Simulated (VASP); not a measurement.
Runs of VASP 6.6.1 on Ta. It takes space group Im-3m (No. 229, cubic). The conventional cell has a = 3.303 Å, b = 3.303 Å, c = 3.303 Å, α = 90.00°, β = 90.00°, γ = 90.00°. Within 3.8 Å of Ta (site symmetry m-3m) lie 14 Ta at 2.86 to 3.30 Å. 

| spin | fixed moment (μB) | pressure (GPa) | moment (μB) |
| --- | --- | --- | --- |
| collinear | 0.5 | 4.3 | 0.50 |
| collinear | 0.35 | (a) | 0.35 |
| collinear | - | 2.5 | 0.00 |
| collinear, zero start | 0.0 | 2.5 | 0.00 |

Alike in all rows: task single point; level PBE; potentials or basis VASP PAW PBE potentials, release 64 (Ta_pv); cell as given; k mesh 12 × 12 × 12; cutoff (eV) 500; smearing fermi-dirac 0.05 eV.

Question: Fill in the values left out.

Answer: (a) 3.6.

Caveats: the cell stands under pressure (at least some runs); the total moment is fixed, so each spin has its own Fermi level and the state may be an excited one (at least some runs); the total moment is fixed, so each spin has its own Fermi level (at least some runs).

Run times: 4 timed runs behind this (PBE single point) took 28 to 35 s of wall time each, on one MPI rank of Intel Xeon 8481C. Launch command: `mpirun -np 1 vasp_std > vasp.out`. The hosts were shared with other jobs.
